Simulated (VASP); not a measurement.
# KCl (P-1) in VASP: further runs, part 2 of 2

VASP 6.6.1. The steps go on from the part before.

## Step 3: Single point, PBE (atoms displaced along a vibrational mode, the cell strained)

INCAR reads:

```
SYSTEM = KCl
  PREC = Accurate
  ENCUT = 520
  EDIFF = 1E-6
  ISMEAR = 0
  SIGMA = 0.05
  LREAL = .FALSE.
  LASPH = .TRUE.
  NELM = 80
  ALGO = Normal
  ISIF = 2
  LWAVE = .FALSE.
  LCHARG = .FALSE.
  GGA = PE
  NBANDS = 24
```

KPOINTS reads:

```
Automatic mesh
0
G
  6 6 6
  0 0 0
```

POSCAR reads:

```
KCl
1.0
    0.0000000000     -3.0781415003     -3.4130688138
   -3.0781415003      0.0000000000     -3.4130688138
    3.0781415003      3.0781415003     -6.8261376275
K Cl
2 2
Direct
   -0.0940348669      0.1212228875      0.0000000000
    0.5940348669      0.3787771125      0.5000000000
    0.7500000000      0.7500000000      0.7500000000
    0.2500000000      0.2500000000      0.2500000000
```

Potentials or basis: VASP PAW PBE potentials, release 64 (K_sv, Cl).

On the command line:

```
$ cat potpaw_PBE.64/K_sv/POTCAR potpaw_PBE.64/Cl/POTCAR > POTCAR
$ mpirun -np 1 vasp_std > vasp.out
```

Wall time 2.2 min (1 thread of Intel Xeon 6975P-C (Granite Rapids), shared host); peak memory 0.44 GiB.

The run converged. Its results:

```
Free energy            : -13.0657 eV
Pressure               : 2.7 GPa
Largest force          : 1.083 eV/Å
Band gap on the k mesh : 4.98 eV
```

Forces in eV/Å, atoms in the order of the input:
```
K    0.929 -0.556 -0.015
K   -0.929  0.556  0.015
Cl   0.000  0.000  0.000
Cl   0.000  0.000  0.000
```

Stress tensor (GPa, compression positive):
```
 5.47  1.17 -0.27
 1.17  3.56  0.03
-0.27  0.03 -1.05
```

Levels at points of the mesh, in eV from the valence-band top:
| k point | band 13 | band 14 | band 15 | band 16 | band 17 | band 18 | band 19 | band 20 |
| --- | --- | --- | --- | --- | --- | --- | --- | --- |
| (0.00, 0.00, 0.00) | -0.24 | -0.10 | -0.07 | 0.00 | 4.98 | 7.18 | 7.97 | 8.39 |
| (0.50, 0.00, 0.00) | -0.42 | -0.35 | -0.34 | -0.23 | 7.28 | 7.37 | 7.77 | 8.18 |
| (0.00, 0.50, 0.00) | -0.40 | -0.37 | -0.36 | -0.26 | 7.31 | 7.42 | 7.78 | 8.17 |
| (0.50, 0.50, 0.00) | -0.35 | -0.25 | -0.21 | -0.12 | 6.85 | 7.21 | 7.95 | 8.37 |
| (0.00, 0.00, 0.50) | -0.23 | -0.23 | -0.15 | -0.07 | 6.12 | 6.18 | 7.95 | 7.96 |
| (0.50, 0.00, 0.50) | -0.39 | -0.32 | -0.27 | -0.19 | 6.62 | 7.33 | 8.05 | 8.46 |
| (0.00, 0.50, 0.50) | -0.38 | -0.35 | -0.28 | -0.23 | 6.58 | 7.44 | 8.19 | 8.54 |
| (0.50, 0.50, 0.50) | -0.43 | -0.38 | -0.26 | -0.18 | 7.51 | 7.51 | 8.00 | 8.06 |

Caveat: the cell differs from its parent crystal (atoms displaced along a vibrational mode, the cell strained); the stress differs along the axes, from -1 to 5 GPa; forces of over 1 eV/Å act on the atoms, so gaps and moduli don't describe the material at rest.

## Step 4: Single point, PBE (atoms displaced along a vibrational mode, the cell strained)

INCAR reads:

```
  ALGO = Normal
  EDIFF = 1E-7
  ENCUT = 520
  GGA = PE
  ISIF = 2
  ISMEAR = 0
  LASPH = T
  LCHARG = T
  LELF = T
  LREAL = F
  LVHAR = T
  LWAVE = F
  NBANDS = 24
  NELM = 100
  PREC = Accurate
  SIGMA = 0.05
```

KPOINTS reads:

```
k-points
0
Gamma
  6 6 6
```

POSCAR reads:

```
KCl
1.0
    0.0000000000     -3.3014263759     -2.9664990624
   -3.3014263759      0.0000000000     -2.9664990624
    3.3014263759      3.3014263759     -5.9329981249
K Cl
2 2
Direct
   -0.0626836044      0.0808071280      0.0000000000
    0.5626836044      0.4191928720      0.5000000000
    0.7500000000      0.7500000000      0.7500000000
    0.2500000000      0.2500000000      0.2500000000
```

On the command line:

```
$ cat potpaw_PBE.64/K_sv/POTCAR potpaw_PBE.64/Cl/POTCAR > POTCAR
$ mpirun -np 1 vasp_std > vasp.out
```

Wall time 2.8 min (1 thread of Intel Xeon 6975P-C (Granite Rapids), shared host); peak memory 0.43 GiB.

It converged, with:

```yaml
Free_energy: -13.4236 eV
Pressure: 1.1 GPa
Largest_force: 0.287 eV/Å
Band_gap_on_the_k_mesh: 5.03 eV
```

Forces in eV/Å, atoms in the order of the input:
```
K    0.192 -0.137  0.163
K   -0.192  0.137 -0.163
Cl   0.000  0.000  0.000
Cl   0.000  0.000  0.000
```

Stress tensor (GPa, compression positive):
```
 0.26  0.20 -0.18
 0.20 -0.15  0.02
-0.18  0.02  3.34
```

Levels at points of the mesh, in eV from the valence-band top:
```
           k point  band 13  band 14  band 15  band 16  band 17  band 18  band 19  band 20
(0.00, 0.00, 0.00)    -0.32    -0.04    -0.02     0.00     5.03     7.26     8.05     8.41
(0.50, 0.00, 0.00)    -0.42    -0.39    -0.32    -0.19     7.44     7.48     8.03     8.10
(0.00, 0.50, 0.00)    -0.44    -0.38    -0.35    -0.17     7.46     7.47     7.97     8.12
(0.50, 0.50, 0.00)    -0.37    -0.36    -0.28    -0.25     6.53     7.32     8.18     8.40
(0.00, 0.00, 0.50)    -0.26    -0.24    -0.10    -0.09     6.21     6.23     7.92     7.94
(0.50, 0.00, 0.50)    -0.35    -0.33    -0.20    -0.14     6.70     7.39     8.14     8.43
(0.00, 0.50, 0.50)    -0.38    -0.34    -0.19    -0.14     6.67     7.45     8.17     8.46
(0.50, 0.50, 0.50)    -0.37    -0.36    -0.31    -0.31     7.24     7.25     7.97     8.04
```

Caveat: the cell differs from its parent crystal (atoms displaced along a vibrational mode, the cell strained).

## Step 5: Single point, PBE (atoms displaced along a vibrational mode, the cell strained)

INCAR reads:

```
  PREC = Accurate
  ENCUT = 520
  EDIFF = 1E-7
  ISMEAR = 0
  SIGMA = 0.05
  LREAL = False
  LASPH = True
  NELM = 60
  ALGO = Normal
  ISIF = 2
  LWAVE = False
  LCHARG = True
  GGA = PE
  LELF = True
  LVHAR = True
  NBANDS = 24
```

KPOINTS reads:

```
Automatic mesh
0
Gamma
  6 6 6
```

POSCAR reads:

```
KCl
1.0
    0.0000000000     -3.2269449210     -3.1154619723
   -3.2269449210      0.0000000000     -3.1154619723
    3.2269449210      3.2269449210     -6.2309239447
K Cl
2 2
Direct
   -0.0626836044      0.0808071280      0.0000000000
    0.5626836044      0.4191928720      0.5000000000
    0.7500000000      0.7500000000      0.7500000000
    0.2500000000      0.2500000000      0.2500000000
```

Potentials or basis: VASP PAW PBE potentials, release 64 (K_sv, Cl).

On the command line:

```
$ cat potpaw_PBE.64/K_sv/POTCAR potpaw_PBE.64/Cl/POTCAR > POTCAR
$ mpirun -np 1 vasp_std > vasp.out
```

OUTCAR:

```text
PREC = Accurate
   ENCUT = 520
   EDIFF = 1E-7
   ISMEAR = 0
   LREAL = False
   LASPH = True
   NELM = 60
   ISIF = 2
   GGA = PE

 ion  position               nearest neighbor table
   1  0.937  0.081  0.000-   3 2.97   4 3.04   4 3.08   3 3.19
   2  0.563  0.419  0.500-   3 2.97   4 3.04   4 3.08   3 3.19
   3  0.750  0.750  0.750-   2 2.97   1 2.97   2 3.19   1 3.19
   4  0.250  0.250  0.250-   1 3.04   2 3.04   2 3.08   1 3.08

  LATTYP: Found a base centered monoclinic cell.
[... 851 lines left out ...]
  FORCE on cell =-STRESS in cart. coord.  units (eV):
  Direction    XX          YY          ZZ          XY          YZ          ZX
  --------------------------------------------------------------------------------------
  -------------------------------------------------------------------------------------
  Total        0.7323991      0.3176489      0.6716169      0.2219163     -0.0006259     -0.1098005
  in kB        9.0425904      3.9218625      8.2921401      2.7398974     -0.0077283     -1.3556555
  external PRESSURE =       7.0855310 kB  Pullay stress =       0.0000000 kB

 VOLUME and BASIS-vectors are now :
 -----------------------------------------------------------------------------
  energy-cutoff  :      520.00
  volume of cell :      129.77
      direct lattice vectors                 reciprocal lattice vectors
     0.000000000 -3.226944921 -3.115461972     0.077472658 -0.232417974 -0.080244921
    -3.226944921  0.000000000 -3.115461972    -0.232417974  0.077472658 -0.080244921
     3.226944921  3.226944921 -6.230923945     0.077472658  0.077472658 -0.080244921

 POSITION                                       TOTAL-FORCE (eV/Angst)
 -----------------------------------------------------------------------------------
     -0.26076     -3.02467     -3.17193         0.301798     -0.210907      0.087718
      0.26076     -0.20228     -6.17446        -0.301798      0.210907     -0.087718
      0.00000      0.00000     -9.34639        -0.000000      0.000000      0.000000
      0.00000      0.00000     -3.11546         0.000000      0.000000      0.000000
 -----------------------------------------------------------------------------------
    total drift:                                0.000000      0.000000      0.000000

  FREE ENERGIE OF THE ION-ELECTRON SYSTEM (eV)
  ---------------------------------------------------
  free  energy   TOTEN  =       -13.4896539855 eV

  energy  without entropy=      -13.4896539855  energy(sigma->0) =      -13.48965399
```

OSZICAR:

```text
N       E                     dE             d eps       ncg     rms          rms(c)
DAV:   1     0.227814298348E+03    0.22781E+03   -0.13894E+04  5376   0.116E+03
DAV:   2     0.383854861774E+01   -0.22398E+03   -0.21298E+03  6928   0.303E+02
DAV:   3    -0.137185810611E+02   -0.17557E+02   -0.17483E+02  8896   0.710E+01
DAV:   4    -0.141062846015E+02   -0.38770E+00   -0.38706E+00  7864   0.107E+01
DAV:   5    -0.141197588766E+02   -0.13474E-01   -0.13474E-01  8072   0.159E+00    0.477E+00
DAV:   6    -0.134919161785E+02    0.62784E+00   -0.11355E+00  6704   0.426E+00    0.380E+00
DAV:   7    -0.134578413202E+02    0.34075E-01   -0.30863E-01  7056   0.239E+00    0.237E+00
DAV:   8    -0.134877271054E+02   -0.29886E-01   -0.64410E-02  7568   0.140E+00    0.470E-01
DAV:   9    -0.134875189133E+02    0.20819E-03   -0.62409E-03  7152   0.368E-01    0.143E-01
DAV:  10    -0.134895856236E+02   -0.20667E-02   -0.21915E-03  6640   0.264E-01    0.384E-02
DAV:  11    -0.134896397557E+02   -0.54132E-04   -0.92708E-05  8952   0.455E-02    0.857E-03
DAV:  12    -0.134896539681E+02   -0.14212E-04   -0.16216E-05  6888   0.255E-02    0.400E-03
DAV:  13    -0.134896539855E+02   -0.17426E-07   -0.97340E-07  7216   0.617E-03
   1 F= -.13489654E+02 E0= -.13489654E+02  d E =-.161173E-19
```

stdout:

```text
POSCAR found type information on POSCAR K Cl
 POSCAR found :  2 types and       4 ions
 scaLAPACK will be used
 LDA part: xc-table for (Slater+PW92), standard interpolation
 POSCAR, INCAR and KPOINTS ok, starting setup
 FFT: planning ... GRIDC
 FFT: planning ... GRID_SOFT
 FFT: planning ... GRID
 WAVECAR not read
 entering main loop
```

It took 4 min on 1 thread of AMD EPYC 9R14 (Zen 4), shared host; peak memory 0.41 GiB.

What came out:

- Free energy: -13.4897 eV
- Pressure: 0.7 GPa
- Largest force: 0.378 eV/Å
- Band gap on the k mesh: 5.05 eV

Forces in eV/Å, atoms in the order of the input:
```
K    0.302 -0.211  0.088
K   -0.302  0.211 -0.088
Cl   0.000  0.000  0.000
Cl   0.000  0.000  0.000
```

Caveat: the cell differs from its parent crystal (atoms displaced along a vibrational mode, the cell strained).

## Step 6: Overview

| cell | gap on the mesh (eV) | pressure (GPa) | largest force (eV/Å) |
| --- | --- | --- | --- |
| a = 4.438, b = 4.438, c = 7.550 Å, angles 78.5, 78.5, 63.5°, 4 atoms, atomic positions A | 5.05 | 1.7 | 0.46 |
| a = 4.596, b = 4.596, c = 8.096 Å, angles 68.2, 68.2, 56.5°, 4 atoms, atomic positions A | 4.98 | 2.7 | 1.08 |
| a = 4.438, b = 4.438, c = 7.550 Å, angles 78.5, 78.5, 63.5°, 4 atoms, atomic positions B | 5.03 | 1.1 | 0.29 |
| a = 4.485, b = 4.485, c = 7.723 Å, angles 74.9, 74.9, 61.2°, 4 atoms, atomic positions B | 5.05 | 0.7 | 0.38 |

Alike in all rows: task single point; level PBE; potentials or basis VASP PAW PBE potentials, release 64 (K_sv, Cl); no spin polarisation; k mesh 6 × 6 × 6; cutoff (eV) 520; smearing gaussian 0.05 eV.

Caveats: the stress differs along the axes, from -1 to 5 GPa (at least some runs); forces of over 1 eV/Å act on the atoms, so gaps and moduli don't describe the material at rest (at least some runs).

Absolute energies hang on the potentials; compare differences alone.
